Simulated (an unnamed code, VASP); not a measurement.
**Two plane-wave programs on Ni**

```
Ni
1.0
     2.64300    0.00000    0.00000
    -1.32150    2.28891    0.00000
     0.00000    0.00000    4.30800
Ni
2
Cartesian
  0.0000 1.5259 1.0038
  1.3215 0.7630 3.3042
```

Alike in both runs: task single point; functional PBE; k mesh 15 × 15 × 8; occupations gaussian, width 0.1 eV; collinear spin.

|  | VASP | unnamed code |
| --- | --- | --- |
| version | VASP 6.6.1 | unnamed code |
| potentials or method | VASP PAW PBE potentials, release 64 (Ni), cutoff 520 eV | scalar-relativistic, plane waves, PAW |
| valence electrons in the cell | 20 | 36 |

```tsv
	VASP	unnamed code	unnamed code less VASP
gap on the k mesh at the Fermi level (eV)	none	none	-
rms of the force components (eV/Å)	0.271	0.275	+0.0036
net moment per atom (μB)	0.67	0.68	+0.010
size of the moment on the site where the two differ most (μB)	0.69	0.73	+0.033
```

Site moments also hang on the region over which each program counts them. Atom by atom the forces differ by 0.004 eV/Å (rms over components). A gap of «none» marks a metal or a gap that the smearing closes. The functional is the same, so the differences come from potentials, cutoffs and numerics. VASP's potentials hold 20 valence electrons a cell and the unnamed code's 36, so a difference there can come from the potentials and not from the codes.

Cost of the runs:

|  | VASP | unnamed code |
| --- | --- | --- |
| wall time | not given | 30 s |
| run on | 1 core | 2 threads |
| processor | virtual AMD Turin | Arm Neoverse N1 |
| launch command | `mpirun -np 1 vasp_std > vasp.out` | `dft run input.yaml --threads 2 --pin off --max-ram 4096MiB --backend cpu --events-out ev --progress --plain --runs-dir out` |

Each time is that of a single run on a host shared with other jobs, which can slow it. A time includes anything else that the run computed. The unnamed code was a development build. These times show the scale of the cost.
